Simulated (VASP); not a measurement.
# Ti4Bi2Te in VASP: a series of runs

The runs below take Ti4Bi2Te through single point, relaxation of cell and atoms, with PBE.

All numbers are computed with VASP 6.6.1; they aren't measurements. Logs are shortened: lines on timing, memory, paths and dates and some standing lists are left out, and cuts for length are marked.

## 1. The cell of the first run

The typed cell holds 7 atoms: a = 5.731 Å, b = 5.731 Å, c = 5.198 Å, α = 90.00°, β = 90.00°, γ = 120.00°.

The cell was generated, and may not be a known phase.

## 2. Single point, PBE

INCAR

```
PREC = Accurate ; ENCUT = 550
EDIFF = 1E-6 ; ISMEAR = 0
SIGMA = 0.2 ; LREAL = False
LASPH = True ; NELM = 300
ALGO = All ; ISIF = 2
LWAVE = False ; LCHARG = True
GGA = PE ; LVHAR = True
NBANDS = 51 ; GGA_COMPAT = False
ISEARCH = 1 ; KPAR = 4
```

KPOINTS

```
regular mesh
0
Gamma
  3 3 3
```

POSCAR

```
Ti4Bi2Te
1.0
    5.7307940445     -0.0000000028      0.0000000000
   -2.8653970198      4.9630132278      0.0000000000
    0.0000000000      0.0000000000      5.1975653890
Ti Bi Te
4 2 1
Direct
    0.5000000000      0.0000000000      0.5000000000
    0.0000000000      0.5000000000      0.5000000000
    0.5000000000      0.5000000000      0.5000000000
    0.0000000000      0.0000000000      0.0000000000
    0.3333333333      0.6666666667      0.0003781278
    0.6666666667      0.3333333333      0.9996218722
    0.0000000000      0.0000000000      0.5000000000
```

Potentials or basis: VASP PAW PBE potentials, release 64 (Ti_sv, Bi_d, Te).

Launch:

```bash
$ cat potpaw_PBE.64/Ti_sv/POTCAR potpaw_PBE.64/Bi_d/POTCAR potpaw_PBE.64/Te/POTCAR > POTCAR
$ mpirun -np 4 vasp_std > vasp.out
```

OUTCAR:

```text
PREC = Accurate
   ENCUT = 550
   EDIFF = 1E-6
   ISMEAR = 0
   LREAL = False
   LASPH = True
   NELM = 300
   ISIF = 2
   GGA = PE

 ion  position               nearest neighbor table
   1  0.500  0.000  0.500-   3 2.87   3 2.87   7 2.87   7 2.87   2 2.87   2 2.87   5 3.08   6 3.08
                             6 3.08   5 3.08
   2  0.000  0.500  0.500-   7 2.87   7 2.87   3 2.87   3 2.87   1 2.87   1 2.87   5 3.08   6 3.08
                             6 3.08   5 3.08
   3  0.500  0.500  0.500-   1 2.87   1 2.87   2 2.87   2 2.87   7 2.87   7 2.87   5 3.08   6 3.08
                             6 3.08   5 3.08
   4  0.000  0.000  0.000-   7 2.60   7 2.60   5 3.31   6 3.31   5 3.31   6 3.31   6 3.31   5 3.31

   5  0.333  0.667  0.000-   1 3.08   2 3.08   3 3.08   1 3.08   2 3.08   3 3.08   4 3.31   4 3.31
                             4 3.31   6 3.31   6 3.31   6 3.31
   6  0.667  0.333  1.000-   1 3.08   2 3.08   3 3.08   1 3.08   2 3.08   3 3.08   4 3.31   4 3.31
                             4 3.31   5 3.31   5 3.31   5 3.31
   7  0.000  0.000  0.500-   4 2.60   4 2.60   2 2.87   2 2.87   1 2.87   1 2.87   3 2.87   3 2.87

  LATTYP: Found a hexagonal cell.
 ALAT       =     5.7307940445
 C/A-ratio  =     0.9069537919

  Lattice vectors:

 A1 = (   5.7307940445,  -0.0000000028,   0.0000000000)
 A2 = (  -2.8653970198,   4.9630132278,   0.0000000000)
 A3 = (   0.0000000000,   0.0000000000,   5.1975653890)

Analysis of symmetry for initial positions (statically):
=====================================================================
 Subroutine PRICEL returns:
 Original cell was already a primitive cell.

 Routine SETGRP: Setting up the symmetry group for a
 hexagonal supercell.

 Subroutine GETGRP returns: Found 12 space group operations
 (whereof 12 operations were pure point group operations)
 out of a pool of 24 trial point group operations.

The static configuration has the point symmetry D_3d.

Analysis of symmetry for dynamics (positions and initial velocities):
=====================================================================
 Subroutine PRICEL returns:
 Original cell was already a primitive cell.

 Routine SETGRP: Setting up the symmetry group for a
 hexagonal supercell.

 Subroutine GETGRP returns: Found 12 space group operations
 (whereof 12 operations were pure point group operations)
 out of a pool of 24 trial point group operations.

The dynamic configuration has the point symmetry D_3d.

 Subroutine INISYM returns: Found 12 space group operations
 (whereof 12 operations are pure point group operations),
 and found     1 'primitive' translations

----------------------------------------------------------------------------------------

                                     Primitive cell

  volume of cell :     147.8292

  direct lattice vectors                    reciprocal lattice vectors
     5.730794044 -0.000000003  0.000000000     0.174495889  0.100745248  0.000000000
    -2.865397020  4.963013228  0.000000000     0.000000000  0.201490497  0.000000000
     0.000000000  0.000000000  5.197565389     0.000000000  0.000000000  0.192397772

  length of vectors
     5.730794044  5.730794044  5.197565389     0.201490497  0.201490497  0.192397772

  position of ions in fractional coordinates (direct lattice)
     0.500000000  1.000000000  0.500000000
     0.000000000  0.500000000  0.500000000
     0.500000000  0.500000000  0.500000000
     0.000000000  0.000000000  0.000000000
     0.333333333  0.666666667  0.000378128
     0.666666667  0.333333333  0.999621872
     0.000000000  0.000000000  0.500000000

  ion indices of the primitive-cell ions
   primitive index   ion index
                 1           1
                 2           2
                 3           3
                 4           4
                 5           5
                 6           6
                 7           7

----------------------------------------------------------------------------------------

 KPOINTS: regular mesh

Automatic generation of k-mesh.
 Grid dimensions read from file:
 generate k-points for:    3    3    3

 Generating k-lattice:

  Cartesian coordinates                     Fractional coordinates (reciprocal lattice)
     0.058165296  0.033581749  0.000000000     0.333333333 -0.000000000  0.000000000
     0.000000000  0.067163499  0.000000000    -0.000000000  0.333333333  0.000000000
     0.000000000  0.000000000  0.064132591     0.000000000  0.000000000  0.333333333

  Length of vectors
     0.067163499  0.067163499  0.064132591

  Shift w.r.t. Gamma in fractional coordinates (k-lattice)
     0.000000000  0.000000000  0.000000000

 Subroutine IBZKPT returns following result:
 ===========================================

 Found      7 irreducible k-points:

 Following reciprocal coordinates:
            Coordinates               Weight
  0.000000  0.000000  0.000000      1.000000
  0.333333 -0.000000  0.000000      6.000000
  0.333333  0.333333  0.000000      2.000000
  0.000000  0.000000  0.333333      2.000000
  0.333333 -0.000000  0.333333      6.000000
  0.000000  0.333333  0.333333      6.000000
  0.333333  0.333333  0.333333      4.000000
   k-points           NKPTS =      7   k-points in BZ     NKDIM =      7   number of bands    NBANDS=     51
   number of dos      NEDOS =    301   number of ions     NIONS =      7
   total plane-waves  NPLWV =  92160
   dimension x,y,z NGX =    48 NGY =   48 NGZ =   40
   dimension x,y,z NGXF=    96 NGYF=   96 NGZF=   80
   ions per type =               4   2   1
   NGX,Y,Z   is equivalent  to a cutoff of  13.92, 13.92, 12.79 a.u.
   NGXF,Y,Z  is equivalent  to a cutoff of  27.85, 27.85, 25.59 a.u.
 SYSTEM =  unknown system
   PREC   = accura    normal or accurate (medium, high low for compatibility)
   ISTART =      0    job   : 0-new  1-cont  2-samecut
   ICHARG =      2    charge: 1-file 2-atom 10-const
   ISPIN  =      1    spin polarized calculation?
   LNONCOLLINEAR =      F non collinear calculations
   LSORBIT =      F    spin-orbit coupling
   LASPH  =      T    aspherical Exc in radial PAW
   ENCUT  =  550.0 eV  40.42 Ry    6.36 a.u.  10.96 10.96  9.94*2*pi/ulx,y,z
   NELM   =    300;   NELMIN=  2; NELMDL= -5     # of ELM steps
   EDIFF  = 0.1E-05   stopping-criterion for ELM
   LREAL  =      F    real-space projection
   EDIFFG = 0.1E-04   stopping-criterion for IOM
   NSW    =      0    number of steps for IOM
   IBRION =     -1    ionic relax: 0-MD 1-quasi-New 2-CG
   NFREE  =      0    steps in history (QN), initial steepest desc. (CG)
   ISIF   =      2    stress and relaxation
   ISYM   =      2    0-nonsym 1-usesym 2-fastsym
   POTIM  = 0.5000    time-step for ionic-motion
   TEBEG  =    0.0;   TEEND  =   0.0 temperature during run
   PSTRESS=    0.0 pullay stress
   NELECT =      84.0000    total number of electrons
   NUPDOWN=      -1.0000    fix difference up-down
   EMIN   =  10.00;   EMAX   =-10.00  energy-range for DOS
   EFERMI =   0.00;   METHOD = LEGACY
   ISMEAR =     0;   SIGMA  =   0.20  broadening in eV -4-tet -1-fermi 0-gaus
   EFERMI_NEDOS =   21; number of points for ismear=-14 and -15
   IALGO  =     58    algorithm
   IMIX   =      4    mixing-type and parameters
     AMIX     =   0.40;   BMIX     =  1.00
     AMIX_MAG =   1.60;   BMIX_MAG =  1.00
  volume/ion in A,a.u.               =      21.12       142.51
  Fermi-wavevector in a.u.,A,eV,Ry     =   1.355963  2.562399 25.016159  1.838636
  Thomas-Fermi vector in A             =   2.483006
   LORBIT       =      0    0 simple, 1 ext, 2 COOP (PROOUT), +10 PAW based schemes
   GGA     = PE    functional components
   LHFCALC =     F    Hartree Fock is set to
   AEXX    =    0.0000 exact exchange contribution
   IVDW    =     0    specifies the selected vdW correction
   LEPSILON=     F    determine dielectric tensor
   LRPA    =     F    only Hartree local field effects (RPA)
 non-spin polarized calculation
 Gauss-broadening in eV      SIGMA  =   0.20
  energy-cutoff  :      550.00
  volume of cell :      147.83
 maximum number of plane-waves:      4335
 NGX is ok and might be reduce to    48

 number of electron      83.9999995 magnetization

 Free energy of the ion-electron system (eV)
  ---------------------------------------------------
  ext. energy  EPLUGINS =         0.00000000
  ---------------------------------------------------
  free energy    TOTEN  =       -43.20755078 eV

  energy without entropy =      -43.02504938  energy(sigma->0) =      -43.11630008

 E-fermi :   9.7888     XC(G=0): -11.1445

 val. band max:        9.7774892904   @ k =   0.3333  -0.0000   0.3333
 cond. band min:       9.8526253692   @ k =   0.0000   0.0000   0.0000
 fundamental gap:      0.0751360788
 Fermi energy:         9.7887525103

 k-point     1 :       0.0000    0.0000    0.0000
  band No.  band energies     occupation
      1     -47.7435      2.00000
      2     -47.4490      2.00000
      3     -47.3763      2.00000
      4     -47.3763      2.00000
      5     -24.0715      2.00000
      6     -24.0715      2.00000
[... 43 lines left out ...]
     50      11.2266      0.00000
     51      11.2504      0.00000

 k-point     2 :       0.3333   -0.0000    0.0000
  band No.  band energies     occupation
      1     -47.7435      2.00000
      2     -47.4338      2.00000
      3     -47.3918      2.00000
      4     -47.3763      2.00000
      5     -24.0711      2.00000
      6     -24.0711      2.00000
[... 43 lines left out ...]
     50      11.4308      0.00000
     51      11.5322      0.00000

 k-point     3 :       0.3333    0.3333    0.0000
  band No.  band energies     occupation
      1     -47.7434      2.00000
      2     -47.4128      2.00000
      3     -47.4128      2.00000
      4     -47.3764      2.00000
      5     -24.0709      2.00000
      6     -24.0709      2.00000
[... 205 lines left out ...]
     50      10.8455      0.00000
     51      11.0450      0.00000

 k-point     7 :       0.3333    0.3333    0.3333
  band No.  band energies     occupation
      1     -47.7437      2.00000
      2     -47.4128      2.00000
      3     -47.4128      2.00000
      4     -47.3764      2.00000
      5     -24.0710      2.00000
      6     -24.0710      2.00000
[... 43 lines left out ...]
     50      10.8146      0.00000
     51      10.9711      0.00000

------------------------ aborting loop because EDIFF is reached ----------------------------------------

  FORCE on cell =-STRESS in cart. coord.  units (eV):
  Direction    XX          YY          ZZ          XY          YZ          ZX
  --------------------------------------------------------------------------------------
  -------------------------------------------------------------------------------------
  Total       -0.2954709     -0.2954709     -0.2274812     -0.0000000     -0.0000000      0.0000000
  in kB       -3.2023229     -3.2023229     -2.4654478     -0.0000000     -0.0000000      0.0000000
  external PRESSURE =      -2.9566979 kB  Pullay stress =       0.0000000 kB

 VOLUME and BASIS-vectors are now :
 -----------------------------------------------------------------------------
  energy-cutoff  :      550.00
  volume of cell :      147.83
      direct lattice vectors                 reciprocal lattice vectors
     5.730794044 -0.000000003  0.000000000     0.174495889  0.100745248  0.000000000
    -2.865397020  4.963013228  0.000000000     0.000000000  0.201490497  0.000000000
     0.000000000  0.000000000  5.197565389     0.000000000  0.000000000  0.192397772

 POSITION                                       TOTAL-FORCE (eV/Angst)
 -----------------------------------------------------------------------------------
      2.86540     -0.00000      2.59878        -0.000000     -0.000000      0.000000
     -1.43270      2.48151      2.59878        -0.000000     -0.000000      0.000000
      1.43270      2.48151      2.59878        -0.000000     -0.000000      0.000000
      0.00000      0.00000      0.00000        -0.000000     -0.000000      0.000000
      0.00000      3.30868      0.00197        -0.000000      0.000000     -0.012495
      2.86540      1.65434      5.19560         0.000000      0.000000      0.012495
      0.00000      0.00000      2.59878        -0.000000     -0.000000      0.000000
 -----------------------------------------------------------------------------------
    total drift:                                0.000000      0.000000     -0.000000

  FREE ENERGIE OF THE ION-ELECTRON SYSTEM (eV)
  ---------------------------------------------------
  free  energy   TOTEN  =       -43.2075507786 eV

  energy  without entropy=      -43.0250524290  energy(sigma->0) =      -43.11630160
```

It took 97 s on 4 MPI ranks of Intel Xeon 6975P-C (Granite Rapids), shared host; peak memory 0.34 GiB.

Results:

| Item | Value |
| --- | --- |
| Free energy | -43.2076 eV |
| Pressure | -0.3 GPa |
| Largest force | 0.012 eV/Å |
| Band gap on the k mesh | zero (bands 42 and 43 overlap by 0.44 eV) |

Forces on the atoms (eV/Å):
```
Ti   0.000  0.000  0.000
Ti   0.000  0.000  0.000
Ti   0.000  0.000  0.000
Ti   0.000  0.000  0.000
Bi   0.000  0.000 -0.012
Bi   0.000  0.000  0.012
Te   0.000  0.000  0.000
```

Caveat: the k points lie up to 0.42 Å⁻¹ apart; spin-orbit coupling is left out, which moves the levels of the heavy elements.

## 3. Single point, PBE

This run uses another cell than the first one, of 21.04 Å³/atom.

INCAR

```
ALGO = Fast
EDIFF = 1E-6
ENCUT = 520
GGA = PE
ISIF = 2
ISMEAR = 0
LASPH = True
LCHARG = False
LREAL = False
LWAVE = False
NBANDS = 51
NELM = 100
PREC = Accurate
SIGMA = 0.1
```

KPOINTS

```
k-points
0
Gamma
  6 6 6
```

POSCAR

```
Ti4Bi2Te
1.0
    5.7462252862      0.0000000000      0.0000000000
   -2.8731126431      4.9763770737      0.0000000000
    0.0000000000      0.0000000000      5.1495830895
Ti Bi Te
4 2 1
Direct
    0.5000000000      0.0000000000      0.5000000000
    0.0000000000      0.5000000000      0.5000000000
    0.5000000000      0.5000000000      0.5000000000
    0.0000000000      0.0000000000      0.0000000000
    0.3333333333      0.6666666667      0.0000000000
    0.6666666667      0.3333333333      0.0000000000
    0.0000000000      0.0000000000      0.5000000000
```

Potentials or basis: VASP PAW PBE potentials, release 64 (Ti_sv, Bi_d, Te).

Launch:

```bash
$ cat potpaw_PBE.64/Ti_sv/POTCAR potpaw_PBE.64/Bi_d/POTCAR potpaw_PBE.64/Te/POTCAR > POTCAR
$ mpirun -np 1 vasp_std > vasp.out
```

OUTCAR:

```text
EDIFF = 1E-6
   ENCUT = 520
   GGA = PE
   ISIF = 2
   ISMEAR = 0
   LASPH = True
   LREAL = False
   NELM = 100
   PREC = Accurate

 ion  position               nearest neighbor table
   1  0.500  0.000  0.500-   2 2.87   3 2.87   3 2.87   2 2.87   7 2.87   7 2.87   6 3.06   6 3.06
                             5 3.06   5 3.06
   2  0.000  0.500  0.500-   1 2.87   7 2.87   7 2.87   1 2.87   3 2.87   3 2.87   6 3.06   6 3.06
                             5 3.06   5 3.06
   3  0.500  0.500  0.500-   1 2.87   7 2.87   1 2.87   7 2.87   2 2.87   2 2.87   6 3.06   6 3.06
                             5 3.06   5 3.06
   4  0.000  0.000  0.000-   7 2.57   7 2.57   5 3.32   6 3.32   5 3.32   6 3.32   6 3.32   5 3.32

   5  0.333  0.667  0.000-   1 3.06   1 3.06   2 3.06   2 3.06   3 3.06   3 3.06   6 3.32   4 3.32
                             6 3.32   4 3.32   4 3.32   6 3.32
   6  0.667  0.333  0.000-   1 3.06   1 3.06   2 3.06   2 3.06   3 3.06   3 3.06   5 3.32   5 3.32
                             4 3.32   4 3.32   4 3.32   5 3.32
   7  0.000  0.000  0.500-   4 2.57   4 2.57   2 2.87   3 2.87   2 2.87   3 2.87   1 2.87   1 2.87

  LATTYP: Found a hexagonal cell.
 ALAT       =     5.7462252862
 C/A-ratio  =     0.8961679769

  Lattice vectors:
[... 199 lines left out ...]
  band No.  band energies     occupation
      1     -47.6871      2.00000
      2     -47.3996      2.00000
      3     -47.3291      2.00000
      4     -47.3291      2.00000
      5     -24.0176      2.00000
      6     -24.0176      2.00000
[... 1285 lines left out ...]
     50      10.8845      0.00000
     51      11.4562      0.00000

 [... further k-points ...]

------------------------ aborting loop because EDIFF is reached ----------------------------------------

  FORCE on cell =-STRESS in cart. coord.  units (eV):
  Direction    XX          YY          ZZ          XY          YZ          ZX
  --------------------------------------------------------------------------------------
  -------------------------------------------------------------------------------------
  Total        0.0373094      0.0373094      0.0122385      0.0000000     -0.0000000      0.0000000
  in kB        0.4059395      0.4059395      0.1331595      0.0000000     -0.0000000      0.0000000
  external PRESSURE =       0.3150128 kB  Pullay stress =       0.0000000 kB

 VOLUME and BASIS-vectors are now :
 -----------------------------------------------------------------------------
  energy-cutoff  :      520.00
  volume of cell :      147.25
      direct lattice vectors                 reciprocal lattice vectors
     5.746225286  0.000000000  0.000000000     0.174027288  0.100474701  0.000000000
    -2.873112643  4.976377074  0.000000000     0.000000000  0.200949403  0.000000000
     0.000000000  0.000000000  5.149583090     0.000000000  0.000000000  0.194190478

 POSITION                                       TOTAL-FORCE (eV/Angst)
 -----------------------------------------------------------------------------------
      2.87311      0.00000      2.57479        -0.000000      0.000000      0.000000
     -1.43656      2.48819      2.57479        -0.000000      0.000000      0.000000
      1.43656      2.48819      2.57479        -0.000000      0.000000      0.000000
      0.00000      0.00000      0.00000        -0.000000      0.000000      0.000000
     -0.00000      3.31758      0.00000         0.000000     -0.000000      0.000000
      2.87311      1.65879      0.00000        -0.000000      0.000000     -0.000000
      0.00000      0.00000      2.57479        -0.000000      0.000000      0.000000
 -----------------------------------------------------------------------------------
    total drift:                               -0.000000      0.000000     -0.000000

  FREE ENERGIE OF THE ION-ELECTRON SYSTEM (eV)
  ---------------------------------------------------
  free  energy   TOTEN  =       -43.0844435615 eV

  energy  without entropy=      -43.0369974591  energy(sigma->0) =      -43.06072051
```

OSZICAR:

```text
N       E                     dE             d eps       ncg     rms          rms(c)
DAV:   1     0.113713064936E+04    0.11371E+04   -0.41943E+04  2856   0.201E+03
DAV:   2     0.110740563608E+03   -0.10264E+04   -0.10079E+04  2856   0.610E+02
DAV:   3    -0.299879577912E+02   -0.14073E+03   -0.13710E+03  3863   0.216E+02
[... 13 lines left out ...]
RMM:  84    -0.430844400478E+02   -0.10615E-05   -0.12548E-05  2138   0.733E-03    0.836E-03
RMM:  85    -0.430844410873E+02   -0.10394E-05   -0.12526E-05  2087   0.713E-03    0.835E-03
RMM:  86    -0.430844420041E+02   -0.91680E-06   -0.10879E-05  2090   0.690E-03    0.845E-03
RMM:  87    -0.430844428263E+02   -0.82227E-06   -0.10669E-05  2330   0.695E-03    0.823E-03
RMM:  88    -0.430844435615E+02   -0.73518E-06   -0.94508E-06  2086   0.657E-03
   1 F= -.43084444E+02 E0= -.43060721E+02  d E =-.474461E-01
```

Run time: 13 min. Hardware: 1 thread of Intel Xeon 6975P-C (Granite Rapids), shared host; peak memory 0.4 GiB.

Results:

* Free energy: -43.0844 eV
* Pressure: 0.0 GPa
* Band gap on the k mesh: zero (bands 42 and 43 overlap by 0.55 eV)

Levels at points of the mesh, in eV from the Fermi level:
```tsv
k point	band 39	band 40	band 41	band 42	band 43	band 44	band 45	band 46
(0.00, 0.00, 0.00)	-1.66	-1.31	-1.31	-0.24	0.10	0.10	0.78	0.79
(0.50, 0.00, 0.00)	-1.32	-1.04	-0.38	-0.01	0.08	0.39	0.48	0.52
(0.00, 0.00, 0.50)	-1.69	-1.69	-1.48	0.05	0.34	0.34	0.68	0.91
(0.50, 0.00, 0.50)	-0.75	-0.43	-0.18	0.03	0.04	0.12	0.34	0.60
```

Caveat: spin-orbit coupling is left out, which moves the levels of the heavy elements.

(Continued in part 2 of 2.)

The gap in the log of VASP goes by the Fermi energy; the results here count the filled bands.